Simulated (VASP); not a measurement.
# MgI2 in VASP: single point with PBE

Aim: the single point of MgI2 with PBE.

Everything below comes from runs of VASP 6.6.1. Logs are shortened: lines on timing, memory, paths and dates and some standing lists are left out, and cuts for length are marked.

### Step 1. The cell of the first run

The cell holds a sheet with vacuum, 3 atoms: a = 4.206 Å, b = 4.206 Å, c = 30.600 Å, α = 90.00°, β = 90.00°, γ = 120.00°.

### Step 2. Single point, PBE

INCAR

```
PREC = Accurate
ENCUT = 520
EDIFF = 1E-6
ISMEAR = 0
SIGMA = 0.03
LREAL = False
LASPH = True
NELM = 120
ALGO = Normal
ISIF = 2
LWAVE = False
LCHARG = False
LDIPOL = True
IDIPOL = 3
DIPOL = 0.5 0.5 0.284
GGA = PE
NBANDS = 15
GGA_COMPAT = False
NELMDL = -8
```

KPOINTS

```
regular mesh
0
Gamma
  12 12 1
```

POSCAR

```
MgI2
1.0
    4.2058364965      0.0000000000      0.0000000000
   -2.1029182482      3.6423612501      0.0000000000
    0.0000000000      0.0000000000     30.5999999982
I Mg
2 1
Direct
    0.3333333333      0.6666666667      0.2296146461
    0.6666666667      0.3333333333      0.3390128049
    0.0000000000      0.0000000000      0.2843137255
```

Potentials or basis: VASP PAW PBE potentials, release 64 (I, Mg).

The run is started by

```sh
$ cat potpaw_PBE.64/I/POTCAR potpaw_PBE.64/Mg/POTCAR > POTCAR
$ mpirun -np 1 vasp_std > vasp.out
```

OUTCAR:

```text
PREC = Accurate
   ENCUT = 520
   EDIFF = 1E-6
   ISMEAR = 0
   LREAL = False
   LASPH = True
   NELM = 120
   ISIF = 2
   GGA = PE
   NELMDL = -8

 ion  position               nearest neighbor table
   1  0.333  0.667  0.230-   3 2.95   3 2.95   3 2.95
   2  0.667  0.333  0.339-   3 2.95   3 2.95   3 2.95
   3  0.000  0.000  0.284-   1 2.95   2 2.95   1 2.95   2 2.95   1 2.95   2 2.95

  LATTYP: Found a hexagonal cell.
 ALAT       =     4.2058364965
 C/A-ratio  =     7.2756038005

  Lattice vectors:

 A1 = (   4.2058364965,   0.0000000000,   0.0000000000)
 A2 = (  -2.1029182482,   3.6423612501,   0.0000000000)
 A3 = (   0.0000000000,   0.0000000000,  30.5999999982)

Analysis of symmetry for initial positions (statically):
=====================================================================
 Subroutine PRICEL returns:
 Original cell was already a primitive cell.

 Routine SETGRP: Setting up the symmetry group for a
 hexagonal supercell.

 Subroutine GETGRP returns: Found 12 space group operations
 (whereof  6 operations were pure point group operations)
 out of a pool of 24 trial point group operations.

The static configuration has the point symmetry C_3v.
 The point group associated with its full space group is D_3d.

Analysis of symmetry for dynamics (positions and initial velocities):
=====================================================================
 Subroutine PRICEL returns:
 Original cell was already a primitive cell.

 Routine SETGRP: Setting up the symmetry group for a
 hexagonal supercell.

 Subroutine GETGRP returns: Found 12 space group operations
 (whereof  6 operations were pure point group operations)
 out of a pool of 24 trial point group operations.

The dynamic configuration has the point symmetry C_3v.
 The point group associated with its full space group is D_3d.

 Subroutine INISYM returns: Found 12 space group operations
 (whereof  6 operations are pure point group operations),
 and found     1 'primitive' translations

----------------------------------------------------------------------------------------

                                     Primitive cell

  volume of cell :     468.7668

  direct lattice vectors                    reciprocal lattice vectors
     4.205836496  0.000000000  0.000000000     0.237764830  0.137273589  0.000000000
    -2.102918248  3.642361250  0.000000000     0.000000000  0.274547177  0.000000000
     0.000000000  0.000000000 30.599999998     0.000000000  0.000000000  0.032679739

  length of vectors
     4.205836496  4.205836496 30.599999998     0.274547177  0.274547177  0.032679739

  position of ions in fractional coordinates (direct lattice)
     0.333333333  0.666666667  0.229614646
     0.666666667  0.333333333  0.339012805
     0.000000000  0.000000000  0.284313725

  ion indices of the primitive-cell ions
   primitive index   ion index
                 1           1
                 2           2
                 3           3

----------------------------------------------------------------------------------------

 KPOINTS: regular mesh

Automatic generation of k-mesh.
 Grid dimensions read from file:
 generate k-points for:   12   12    1

 Generating k-lattice:

  Cartesian coordinates                     Fractional coordinates (reciprocal lattice)
     0.019813736  0.011439466  0.000000000     0.083333333  0.000000000  0.000000000
     0.000000000  0.022878931  0.000000000     0.000000000  0.083333333  0.000000000
     0.000000000  0.000000000  0.032679739     0.000000000  0.000000000  1.000000000

  Length of vectors
     0.022878931  0.022878931  0.032679739

  Shift w.r.t. Gamma in fractional coordinates (k-lattice)
     0.000000000  0.000000000  0.000000000

 Subroutine IBZKPT returns following result:
 ===========================================

 Found     19 irreducible k-points:

 Following reciprocal coordinates:
            Coordinates               Weight
  0.000000  0.000000  0.000000      1.000000
  0.083333 -0.000000  0.000000      6.000000
  0.166667 -0.000000  0.000000      6.000000
  0.250000 -0.000000  0.000000      6.000000
  0.333333 -0.000000  0.000000      6.000000
  0.416667 -0.000000  0.000000      6.000000
[... 11 lines left out ...]
  0.333333  0.250000  0.000000     12.000000
  0.333333  0.333333  0.000000      2.000000
   k-points           NKPTS =     19   k-points in BZ     NKDIM =     19   number of bands    NBANDS=     15
   number of dos      NEDOS =    301   number of ions     NIONS =      3
   total plane-waves  NPLWV = 245760
   dimension x,y,z NGX =    32 NGY =   32 NGZ =  240
   dimension x,y,z NGXF=    64 NGYF=   64 NGZF=  480
   ions per type =               2   1
   NGX,Y,Z   is equivalent  to a cutoff of  12.65, 12.65, 13.04 a.u.
   NGXF,Y,Z  is equivalent  to a cutoff of  25.30, 25.30, 26.08 a.u.
 SYSTEM =  unknown system
   PREC   = accura    normal or accurate (medium, high low for compatibility)
   ISTART =      0    job   : 0-new  1-cont  2-samecut
   ICHARG =      2    charge: 1-file 2-atom 10-const
   ISPIN  =      1    spin polarized calculation?
   LNONCOLLINEAR =      F non collinear calculations
   LSORBIT =      F    spin-orbit coupling
   LASPH  =      T    aspherical Exc in radial PAW
   ENCUT  =  520.0 eV  38.22 Ry    6.18 a.u.   7.82  7.82 56.90*2*pi/ulx,y,z
   NELM   =    120;   NELMIN=  2; NELMDL= -8     # of ELM steps
   EDIFF  = 0.1E-05   stopping-criterion for ELM
   LREAL  =      F    real-space projection
   EDIFFG = 0.1E-04   stopping-criterion for IOM
   NSW    =      0    number of steps for IOM
   IBRION =     -1    ionic relax: 0-MD 1-quasi-New 2-CG
   NFREE  =      0    steps in history (QN), initial steepest desc. (CG)
   ISIF   =      2    stress and relaxation
   ISYM   =      2    0-nonsym 1-usesym 2-fastsym
   POTIM  = 0.5000    time-step for ionic-motion
   TEBEG  =    0.0;   TEEND  =   0.0 temperature during run
   PSTRESS=    0.0 pullay stress
   NELECT =      16.0000    total number of electrons
   NUPDOWN=      -1.0000    fix difference up-down
   EMIN   =  10.00;   EMAX   =-10.00  energy-range for DOS
   EFERMI =   0.00;   METHOD = LEGACY
   ISMEAR =     0;   SIGMA  =   0.03  broadening in eV -4-tet -1-fermi 0-gaus
   EFERMI_NEDOS =   21; number of points for ismear=-14 and -15
   IALGO  =     38    algorithm
   IMIX   =      4    mixing-type and parameters
     AMIX     =   0.40;   BMIX     =  1.00
     AMIX_MAG =   1.60;   BMIX_MAG =  1.00
  volume/ion in A,a.u.               =     156.26      1054.46
  Fermi-wavevector in a.u.,A,eV,Ry     =   0.531042  1.003525  3.836925  0.282006
  Thomas-Fermi vector in A             =   1.553884
   LORBIT       =      0    0 simple, 1 ext, 2 COOP (PROOUT), +10 PAW based schemes
   GGA     = PE    functional components
   LHFCALC =     F    Hartree Fock is set to
   AEXX    =    0.0000 exact exchange contribution
   IVDW    =     0    specifies the selected vdW correction
   LEPSILON=     F    determine dielectric tensor
   LRPA    =     F    only Hartree local field effects (RPA)
 non-spin polarized calculation
 Gauss-broadening in eV      SIGMA  =   0.03
  energy-cutoff  :      520.00
  volume of cell :      468.77
 maximum number of plane-waves:     12680
 NGX is ok and might be reduce to    32

 dipolmoment           0.000000      0.000000     -0.000001 electrons x Angstroem

 number of electron      15.9999999 magnetization

 dipolmoment           0.000000      0.000000      0.000002 electrons x Angstroem

 Free energy of the ion-electron system (eV)
  ---------------------------------------------------
  ext. energy  EPLUGINS =         0.00000000
  ---------------------------------------------------
  free energy    TOTEN  =        -7.73339777 eV

  energy without entropy =       -7.73339777  energy(sigma->0) =       -7.73339777

 E-fermi :  -4.4483     XC(G=0):  -2.1382

 val. band max:       -4.5822077902   @ k =   0.0000   0.0000   0.0000
 cond. band min:      -0.9421658917   @ k =   0.5000  -0.0000   0.0000
 fundamental gap:      3.6400418985
 Fermi energy:        -4.4483171899

 k-point     1 :       0.0000    0.0000    0.0000
  band No.  band energies     occupation
      1     -16.3135      2.00000
      2     -15.8089      2.00000
      3      -7.4354      2.00000
      4      -5.1502      2.00000
      5      -4.8504      2.00000
      6      -4.8504      2.00000
      7      -4.5822      2.00000
      8      -4.5822      2.00000
      9      -0.6068      0.00000
     10       0.3133      0.00000
     11       1.4881      0.00000
     12       1.5365      0.00000
     13       1.9663      0.00000
     14       2.0997      0.00000
     15       2.0997      0.00000

 k-point     2 :       0.0833   -0.0000    0.0000
  band No.  band energies     occupation
      1     -16.2811      2.00000
      2     -15.7894      2.00000
      3      -7.4062      2.00000
      4      -5.2705      2.00000
      5      -4.9988      2.00000
      6      -4.9365      2.00000
      7      -4.8010      2.00000
      8      -4.5932      2.00000
      9      -0.3610      0.00000
     10       0.5928      0.00000
     11       1.4643      0.00000
     12       1.5268      0.00000
     13       1.9565      0.00000
     14       2.1498      0.00000
     15       2.2234      0.00000
[... 275 lines left out ...]
      3      -7.6460      2.00000
      4      -6.9925      2.00000
      5      -6.6881      2.00000
      6      -6.1682      2.00000
      7      -5.3778      2.00000
      8      -5.1410      2.00000
      9      -0.1741      0.00000
     10       1.7589      0.00000
     11       2.0707      0.00000
     12       2.6822      0.00000
     13       3.0791      0.00000
     14       3.7454      0.00000
     15       3.8480      0.00000

 k-point    19 :       0.3333    0.3333    0.0000
  band No.  band energies     occupation
      1     -15.5740      2.00000
      2     -15.5740      2.00000
      3      -7.5799      2.00000
      4      -6.8837      2.00000
      5      -6.8837      2.00000
      6      -6.3806      2.00000
      7      -5.2571      2.00000
      8      -5.2571      2.00000
      9      -0.1495      0.00000
     10       1.9274      0.00000
     11       1.9274      0.00000
     12       3.3365      0.00000
     13       3.4938      0.00000
     14       3.7713      0.00000
     15       3.7713      0.00000

------------------------ aborting loop because EDIFF is reached ----------------------------------------

 vacuum level on the upper side and lower side of the slab       (xc-potential included)        -0.006        -0.006

  FORCE on cell =-STRESS in cart. coord.  units (eV):
  Direction    XX          YY          ZZ          XY          YZ          ZX
  --------------------------------------------------------------------------------------
  -------------------------------------------------------------------------------------
  Total       -0.0478155     -0.0478155     -0.0409387     -0.0000000      0.0000000     -0.0000000
  in kB       -0.1634264     -0.1634264     -0.1399226     -0.0000000      0.0000000     -0.0000000
  external PRESSURE =      -0.1555918 kB  Pullay stress =       0.0000000 kB

 VOLUME and BASIS-vectors are now :
 -----------------------------------------------------------------------------
  energy-cutoff  :      520.00
  volume of cell :      468.77
      direct lattice vectors                 reciprocal lattice vectors
     4.205836496  0.000000000  0.000000000     0.237764830  0.137273589  0.000000000
    -2.102918248  3.642361250  0.000000000     0.000000000  0.274547177  0.000000000
     0.000000000  0.000000000 30.599999998     0.000000000  0.000000000  0.032679739

 POSITION                                       TOTAL-FORCE (eV/Angst)
 -----------------------------------------------------------------------------------
     -0.00000      2.42824      7.02621         0.000000      0.000000      0.011507
      2.10292      1.21412     10.37379         0.000000      0.000000     -0.011507
      0.00000      0.00000      8.70000        -0.000000     -0.000000     -0.000000
 -----------------------------------------------------------------------------------
    total drift:                               -0.000000      0.000000      0.000011

  FREE ENERGIE OF THE ION-ELECTRON SYSTEM (eV)
  ---------------------------------------------------
  free  energy   TOTEN  =        -7.7333977681 eV

  energy  without entropy=       -7.7333977681  energy(sigma->0) =       -7.73339777

 vacuum level on the upper side and lower side of the slab         1.882         1.882
```

It took 9.2 min on 1 thread of Intel Xeon 8259CL, shared host; peak memory 0.58 GiB.

Results:

```yaml
Free_energy: -7.7334 eV
Largest_force: 0.012 eV/Å
Band_gap_on_the_k_mesh: 3.64 eV (least direct gap 3.98 eV)
```

Forces on the atoms (eV/Å):
```
I    0.000  0.000  0.012
I    0.000  0.000 -0.012
Mg   0.000  0.000  0.000
```

Caveat: spin-orbit coupling is left out, which moves the levels of the heavy elements.
